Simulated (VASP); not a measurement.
FePt:

```
Fe Pt
1.0
    -1.88293   -1.88293   -3.81393
    -1.88293   -3.81393   -1.88293
    -3.81393   -1.88293   -1.88293
Fe Pt
1 1
Direct
  0.00000 0.00000 0.00000
  0.50000 0.50000 0.50000
```

Base run:

```yaml
Program: VASP 6.6.1
Functional: r2SCAN
Potentials_or_basis: VASP PAW PBE potentials, release 64 (Fe, Pt)
Cutoff: 520 eV
k_mesh: 18 × 18 × 18
Occupations: gaussian, width 0.1 eV
Spin: no spin polarisation
```

Its results: band gap on the k mesh zero (bands 9 and 10 overlap by 1.56 eV); pressure -20.5 GPa.

Problem. The run is repeated on the same cell with these changes: functional from r2SCAN to PBE; further incar settings from ALGO = Normal; EDIFF = 1e-06; NBANDS = 16 to ALGO = Fast; EDIFF = 1e-06; NBANDS = 16. What comes out?

Solution. Band gap on the k mesh zero (bands 9 and 10 overlap by 1.49 eV); pressure -15.0 GPa.

Caveats: the cell stands under tension; spin-orbit coupling is left out, which moves the levels of the heavy elements; the run has no spin polarisation; the PAW data sets were made with another functional, which shifts forces and pressure a little (at least some runs).

Wall times with 2 atoms in the input: PBE single point, 7.2 min; r2SCAN single point, 28 min. They ran on one MPI rank of AMD EPYC 9R45 (Zen 5). Launch command: `mpirun -np 1 vasp_std > vasp.out`. This isn't a like-for-like benchmark. The hosts were shared with other jobs.
